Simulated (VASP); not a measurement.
# BaZrO3 (Pm-3m) in VASP: single point with LDA

Aim: the single point of BaZrO3 with LDA.

Program: VASP 6.6.1. These are calculated values, not measurements. Logs are shortened: lines on timing, memory, paths and dates and some standing lists are left out, and cuts for length are marked.

### Step 1. The cell of the first run

It takes space group Pm-3m (No. 221, cubic). Conventional cell: a = 4.078 Å, b = 4.078 Å, c = 4.078 Å, α = 90.00°, β = 90.00°, γ = 90.00°. Within 3.8 Å of Ba (site symmetry m-3m) lie 12 O at 2.88 Å and 8 Zr at 3.53 Å. Zr (site symmetry m-3m) has 6 O at 2.04 Å within 2.7 Å. O (site symmetry 4/mmm) has 2 Zr at 2.04 Å within 2.7 Å.

### Step 2. Single point, LDA

File INCAR:

```
ALGO = Normal
EDIFF = 1E-6
ENCUT = 1340
GGA = CA
GGA_COMPAT = False
ISIF = 2
ISMEAR = 0
LASPH = True
LCHARG = False
LREAL = False
LWAVE = False
NBANDS = 28
NELM = 120
PREC = Accurate
SIGMA = 0.01
```

File KPOINTS:

```
k-points
0
Gamma
  4 4 4
```

File POSCAR:

```
BaZrO3
1.0
    4.0776558153      0.0000000000      0.0000000000
    0.0000000000      4.0776558153      0.0000000000
    0.0000000000      0.0000000000      4.0776558153
Ba Zr O
1 1 3
Direct
    0.0000000000      0.0000000000      0.0000000000
    0.5000000000      0.5000000000      0.5000000000
    0.0000000000      0.5000000000      0.5000000000
    0.5000000000      0.0000000000      0.5000000000
    0.5000000000      0.5000000000      0.0000000000
```

Potentials or basis: VASP PAW LDA potentials, release 64 (Ba_sv, Zr_sv, O_h).

Launch:

```console
cat potpaw_LDA.64/Ba_sv/POTCAR potpaw_LDA.64/Zr_sv/POTCAR potpaw_LDA.64/O_h/POTCAR > POTCAR
mpirun -np 1 vasp_std > vasp.out
```

OUTCAR:

```text
EDIFF = 1E-6
   ENCUT = 1340
   GGA = CA
   ISIF = 2
   ISMEAR = 0
   LASPH = True
   LREAL = False
   NELM = 120
   PREC = Accurate

 ion  position               nearest neighbor table
   1  0.000  0.000  0.000-   3 2.88   4 2.88   5 2.88   3 2.88   4 2.88   3 2.88   5 2.88   3 2.88
                             4 2.88   5 2.88   4 2.88   5 2.88   2 3.53   2 3.53   2 3.53   2 3.53
   2  0.500  0.500  0.500-   3 2.04   4 2.04   5 2.04   5 2.04   4 2.04   3 2.04   1 3.53   1 3.53
                             1 3.53   1 3.53   1 3.53   1 3.53   1 3.53   1 3.53
   3  0.000  0.500  0.500-   2 2.04   2 2.04   1 2.88   1 2.88   1 2.88   1 2.88
   4  0.500  0.000  0.500-   2 2.04   2 2.04   1 2.88   1 2.88   1 2.88   1 2.88
   5  0.500  0.500  0.000-   2 2.04   2 2.04   1 2.88   1 2.88   1 2.88   1 2.88

  LATTYP: Found a simple cubic cell.
 ALAT       =     4.0776558153

  Lattice vectors:

 A1 = (   4.0776558153,   0.0000000000,   0.0000000000)
 A2 = (   0.0000000000,   4.0776558153,   0.0000000000)
 A3 = (   0.0000000000,   0.0000000000,   4.0776558153)

Analysis of symmetry for initial positions (statically):
=====================================================================
 Subroutine PRICEL returns:
 Original cell was already a primitive cell.

 Routine SETGRP: Setting up the symmetry group for a
 simple cubic supercell.

 Subroutine GETGRP returns: Found 48 space group operations
 (whereof 48 operations were pure point group operations)
 out of a pool of 48 trial point group operations.

The static configuration has the point symmetry O_h .

Analysis of symmetry for dynamics (positions and initial velocities):
=====================================================================
 Subroutine PRICEL returns:
 Original cell was already a primitive cell.

 Routine SETGRP: Setting up the symmetry group for a
 simple cubic supercell.

 Subroutine GETGRP returns: Found 48 space group operations
 (whereof 48 operations were pure point group operations)
 out of a pool of 48 trial point group operations.

The dynamic configuration has the point symmetry O_h .

 Subroutine INISYM returns: Found 48 space group operations
 (whereof 48 operations are pure point group operations),
 and found     1 'primitive' translations

----------------------------------------------------------------------------------------

                                     Primitive cell

  volume of cell :      67.8003

  direct lattice vectors                    reciprocal lattice vectors
     4.077655815  0.000000000  0.000000000     0.245238942  0.000000000  0.000000000
     0.000000000  4.077655815  0.000000000     0.000000000  0.245238942  0.000000000
     0.000000000  0.000000000  4.077655815     0.000000000  0.000000000  0.245238942

  length of vectors
     4.077655815  4.077655815  4.077655815     0.245238942  0.245238942  0.245238942

  position of ions in fractional coordinates (direct lattice)
     0.000000000  0.000000000  0.000000000
     0.500000000  0.500000000  0.500000000
     0.000000000  0.500000000  0.500000000
     0.500000000  0.000000000  0.500000000
     0.500000000  0.500000000  0.000000000

  ion indices of the primitive-cell ions
   primitive index   ion index
                 1           1
                 2           2
                 3           3
                 4           4
                 5           5

----------------------------------------------------------------------------------------

 KPOINTS: k-points

Automatic generation of k-mesh.
 Grid dimensions read from file:
 generate k-points for:    4    4    4

 Generating k-lattice:

  Cartesian coordinates                     Fractional coordinates (reciprocal lattice)
     0.061309736  0.000000000  0.000000000     0.250000000  0.000000000  0.000000000
     0.000000000  0.061309736  0.000000000     0.000000000  0.250000000  0.000000000
     0.000000000  0.000000000  0.061309736     0.000000000  0.000000000  0.250000000

  Length of vectors
     0.061309736  0.061309736  0.061309736

  Shift w.r.t. Gamma in fractional coordinates (k-lattice)
     0.000000000  0.000000000  0.000000000

 Subroutine IBZKPT returns following result:
 ===========================================

 Found     10 irreducible k-points:

 Following reciprocal coordinates:
            Coordinates               Weight
  0.000000  0.000000  0.000000      1.000000
  0.250000  0.000000  0.000000      6.000000
  0.500000  0.000000  0.000000      3.000000
  0.250000  0.250000  0.000000     12.000000
  0.500000  0.250000  0.000000     12.000000
  0.500000  0.500000  0.000000      3.000000
  0.250000  0.250000  0.250000      8.000000
  0.500000  0.250000  0.250000     12.000000
  0.500000  0.500000  0.250000      6.000000
  0.500000  0.500000  0.500000      1.000000
   k-points           NKPTS =     10   k-points in BZ     NKDIM =     10   number of bands    NBANDS=     28
   number of dos      NEDOS =    301   number of ions     NIONS =      5
   total plane-waves  NPLWV = 125000
   dimension x,y,z NGX =    50 NGY =   50 NGZ =   50
   dimension x,y,z NGXF=   100 NGYF=  100 NGZF=  100
   ions per type =               1   1   3
   NGX,Y,Z   is equivalent  to a cutoff of  20.38, 20.38, 20.38 a.u.
   NGXF,Y,Z  is equivalent  to a cutoff of  40.77, 40.77, 40.77 a.u.
 SYSTEM =  unknown system
   PREC   = accura    normal or accurate (medium, high low for compatibility)
   ISTART =      0    job   : 0-new  1-cont  2-samecut
   ICHARG =      2    charge: 1-file 2-atom 10-const
   ISPIN  =      1    spin polarized calculation?
   LNONCOLLINEAR =      F non collinear calculations
   LSORBIT =      F    spin-orbit coupling
   LASPH  =      T    aspherical Exc in radial PAW
   ENCUT  = 1340.0 eV  98.49 Ry    9.92 a.u.  12.17 12.17 12.17*2*pi/ulx,y,z
   NELM   =    120;   NELMIN=  2; NELMDL= -5     # of ELM steps
   EDIFF  = 0.1E-05   stopping-criterion for ELM
   LREAL  =      F    real-space projection
   EDIFFG = 0.1E-04   stopping-criterion for IOM
   NSW    =      0    number of steps for IOM
   IBRION =     -1    ionic relax: 0-MD 1-quasi-New 2-CG
   NFREE  =      0    steps in history (QN), initial steepest desc. (CG)
   ISIF   =      2    stress and relaxation
   ISYM   =      2    0-nonsym 1-usesym 2-fastsym
   POTIM  = 0.5000    time-step for ionic-motion
   TEBEG  =    0.0;   TEEND  =   0.0 temperature during run
   PSTRESS=    0.0 pullay stress
   NELECT =      40.0000    total number of electrons
   NUPDOWN=      -1.0000    fix difference up-down
   EMIN   =  10.00;   EMAX   =-10.00  energy-range for DOS
   EFERMI =   0.00;   METHOD = LEGACY
   ISMEAR =     0;   SIGMA  =   0.01  broadening in eV -4-tet -1-fermi 0-gaus
   EFERMI_NEDOS =   21; number of points for ismear=-14 and -15
   IALGO  =     38    algorithm
   IMIX   =      4    mixing-type and parameters
     AMIX     =   0.40;   BMIX     =  1.00
     AMIX_MAG =   1.60;   BMIX_MAG =  1.00
  volume/ion in A,a.u.               =      13.56        91.51
  Fermi-wavevector in a.u.,A,eV,Ry     =   1.373043  2.594676 25.650358  1.885248
  Thomas-Fermi vector in A             =   2.498596
   LORBIT       =      0    0 simple, 1 ext, 2 COOP (PROOUT), +10 PAW based schemes
   GGA     = CA    functional components
   LHFCALC =     F    Hartree Fock is set to
   AEXX    =    0.0000 exact exchange contribution
   IVDW    =     0    specifies the selected vdW correction
   LEPSILON=     F    determine dielectric tensor
   LRPA    =     F    only Hartree local field effects (RPA)
 non-spin polarized calculation
 Gauss-broadening in eV      SIGMA  =   0.01
  energy-cutoff  :     1340.00
  volume of cell :       67.80
 maximum number of plane-waves:      7596
 NGX is ok and might be reduce to    50
   NGX = 25   NGY = 25   NGZ = 25

 number of electron      40.0000001 magnetization

 Free energy of the ion-electron system (eV)
  ---------------------------------------------------
  ext. energy  EPLUGINS =         0.00000000
  ---------------------------------------------------
  free energy    TOTEN  =       -45.60950473 eV

  energy without entropy =      -45.60950473  energy(sigma->0) =      -45.60950473

 E-fermi :   4.5523     XC(G=0): -11.6529

 val. band max:        4.4363296988   @ k =   0.5000   0.5000   0.5000
 cond. band min:       7.6630425997   @ k =   0.0000   0.0000   0.0000
 fundamental gap:      3.2267129009
 Fermi energy:         4.5522717741

 k-point     1 :       0.0000    0.0000    0.0000
  band No.  band energies     occupation
      1     -41.7288      2.00000
      2     -20.4715      2.00000
      3     -20.1954      2.00000
      4     -20.1954      2.00000
      5     -20.1954      2.00000
      6     -11.7436      2.00000
[... 20 lines left out ...]
     27      12.8411      0.00000
     28      12.8411      0.00000

 k-point     2 :       0.2500    0.0000    0.0000
  band No.  band energies     occupation
      1     -41.7260      2.00000
      2     -20.6430      2.00000
      3     -20.1896      2.00000
      4     -20.1896      2.00000
      5     -20.1585      2.00000
      6     -11.8809      2.00000
[... 20 lines left out ...]
     27      12.7331      0.00000
     28      12.8484      0.00000

 k-point     3 :       0.5000    0.0000    0.0000
  band No.  band energies     occupation
      1     -41.7233      2.00000
      2     -20.8053      2.00000
      3     -20.1838      2.00000
      4     -20.1838      2.00000
      5     -20.1170      2.00000
      6     -12.0672      2.00000
[... 20 lines left out ...]
     27      12.8478      0.00000
     28      13.4786      0.00000

 k-point     4 :       0.2500    0.2500    0.0000
  band No.  band energies     occupation
      1     -41.7233      2.00000
      2     -20.6233      2.00000
      3     -20.3798      2.00000
      4     -20.1841      2.00000
      5     -20.1368      2.00000
      6     -11.7592      2.00000
[... 144 lines left out ...]
     27      12.5748      0.00000
     28      13.7515      0.00000

 k-point     9 :       0.5000    0.5000    0.2500
  band No.  band energies     occupation
      1     -41.7151      2.00000
      2     -20.5430      2.00000
      3     -20.5430      2.00000
      4     -20.3612      2.00000
      5     -20.2968      2.00000
      6     -10.9716      2.00000
[... 20 lines left out ...]
     27      13.0690      0.00000
     28      14.4660      0.00000

 k-point    10 :       0.5000    0.5000    0.5000
  band No.  band energies     occupation
      1     -41.7124      2.00000
      2     -20.5345      2.00000
      3     -20.5345      2.00000
      4     -20.5345      2.00000
      5     -20.2688      2.00000
      6     -10.2129      2.00000
[... 20 lines left out ...]
     27      14.1682      0.00000
     28      14.1682      0.00000

------------------------ aborting loop because EDIFF is reached ----------------------------------------

  FORCE on cell =-STRESS in cart. coord.  units (eV):
  Direction    XX          YY          ZZ          XY          YZ          ZX
  --------------------------------------------------------------------------------------
  -------------------------------------------------------------------------------------
  Total        4.9368344      4.9368344      4.9368344      0.0000000      0.0000000      0.0000000
  in kB      116.6614704    116.6614704    116.6614704      0.0000000      0.0000000      0.0000000
  external PRESSURE =     116.6614704 kB  Pullay stress =       0.0000000 kB

 VOLUME and BASIS-vectors are now :
 -----------------------------------------------------------------------------
  energy-cutoff  :     1340.00
  volume of cell :       67.80
      direct lattice vectors                 reciprocal lattice vectors
     4.077655815  0.000000000  0.000000000     0.245238942  0.000000000  0.000000000
     0.000000000  4.077655815  0.000000000     0.000000000  0.245238942  0.000000000
     0.000000000  0.000000000  4.077655815     0.000000000  0.000000000  0.245238942

 POSITION                                       TOTAL-FORCE (eV/Angst)
 -----------------------------------------------------------------------------------
      0.00000      0.00000      0.00000         0.000000      0.000000      0.000000
      2.03883      2.03883      2.03883         0.000000      0.000000      0.000000
      0.00000      2.03883      2.03883         0.000000      0.000000      0.000000
      2.03883      0.00000      2.03883         0.000000      0.000000      0.000000
      2.03883      2.03883      0.00000         0.000000      0.000000      0.000000
 -----------------------------------------------------------------------------------
    total drift:                                0.000000     -0.000000      0.000000

  FREE ENERGIE OF THE ION-ELECTRON SYSTEM (eV)
  ---------------------------------------------------
  free  energy   TOTEN  =       -45.6095047309 eV

  energy  without entropy=      -45.6095047309  energy(sigma->0) =      -45.60950473
```

Wall time 83 s (1 thread of Intel Xeon Platinum 8375C at 2.90GHz (Ice Lake), shared host); peak memory 0.34 GiB.

Results:

```
Free energy            : -45.6095 eV
Pressure               : 11.7 GPa
Band gap on the k mesh : 3.23 eV (least direct gap 3.32 eV)
```

Caveat: the cell stands under pressure; spin-orbit coupling is left out, which moves the levels of the heavy elements.
